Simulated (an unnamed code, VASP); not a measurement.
Two plane-wave programs on BaIr2

```
Ba Ir
1.0
     4.26387    0.00000    0.00000
    -2.13194    3.69262    0.00000
     0.00000    0.00000    4.99165
Ba Ir
1 2
Direct
  0.00000 0.00000 0.00000
  0.66667 0.33333 0.50000
  0.33333 0.66667 0.50000
```

Alike in both runs: functional PBE; k mesh 12 × 12 × 10; occupations gaussian, width 0.1 eV; no spin polarisation.

The unnamed code relaxed the structure, and its values are those at the end. VASP's run is a single point on that final structure, the one shown.

|  | VASP | unnamed code |
| --- | --- | --- |
| version | VASP 6.6.1 | unnamed code |
| potentials or method | VASP PAW PBE potentials, release 64 (Ba_sv, Ir) | scalar-relativistic, plane waves, PAW |
| plane-wave cutoff (eV) | 520 | 420 |
| valence electrons in the cell | 28 | 44 |

|  | VASP | unnamed code | unnamed code less VASP |
| --- | --- | --- | --- |
| gap on the k mesh at the Fermi level (eV) | none | none | - |
| pressure (GPa) | 0.5 | 0.0 | -0.49 |

A gap of «none» marks a metal or a gap that the smearing closes. VASP's potentials hold 28 valence electrons a cell and the unnamed code's 44, so a difference there can come from the potentials and not from the codes.

Neither program's run includes spin-orbit coupling.

Time and hardware:

- unnamed code: 32 s of wall time on 1 thread of an Arm Neoverse V1, started by `dft run input.yaml --threads 1 --pin off --max-ram 3072MiB --backend cpu --events-out ev --progress --plain --runs-dir out`.

Each time is that of a single run on a shared host, so it is rough. The unnamed code's time covers its whole relaxation, of 2 steps. The unnamed code was a development build. These times show the scale of the cost.
